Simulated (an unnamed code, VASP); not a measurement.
**Two plane-wave programs on ScSi2**

```xyz
3
Lattice="4.0359 0.0000 0.0000 -2.0179 3.4952 0.0000 0.0000 0.0000 3.6029" Properties=species:S:1:pos:R:3 pbc="T T T"
Sc    0.0000    0.0000    0.0000
Si    0.0000    2.3301    1.8015
Si    2.0179    1.1651    1.8015
```

Alike in both runs: task relaxation of cell and atoms; functional PBE; k mesh 12 × 12 × 14; occupations gaussian, width 0.1 eV; no spin polarisation.

|  | VASP | unnamed code |
| --- | --- | --- |
| version | VASP 6.6.1 | unnamed code |
| potentials or method | VASP PAW PBE potentials, release 64 (Sc_sv, Si) | scalar-relativistic, plane waves, PAW |
| plane-wave cutoff (eV) | 500 | 420 |
| valence electrons in the cell | 19 | 19 |

```csv
,VASP,unnamed code,unnamed code less VASP
"gap on the k mesh at the Fermi level, each at its own relaxed structure (eV)",none,none,-
relaxed volume (Å³/atom),16.97,16.96,-0.009
relaxed length of the cell vector where the two differ most in proportion (Å),3.605,3.603,-0.0023
```

A gap of «none» marks a metal or a gap that the smearing closes.

Time and hardware:

- unnamed code: 32 s of wall time on 1 thread of an Arm Neoverse V1, started by `dft run input.yaml --threads 1 --pin off --max-ram 2560MiB --backend cpu --events-out ev --progress --plain --runs-dir out`.

Each time is that of a single run on a shared host, so it is rough. The unnamed code's time covers its whole relaxation, of 4 steps. The unnamed code was a development build.
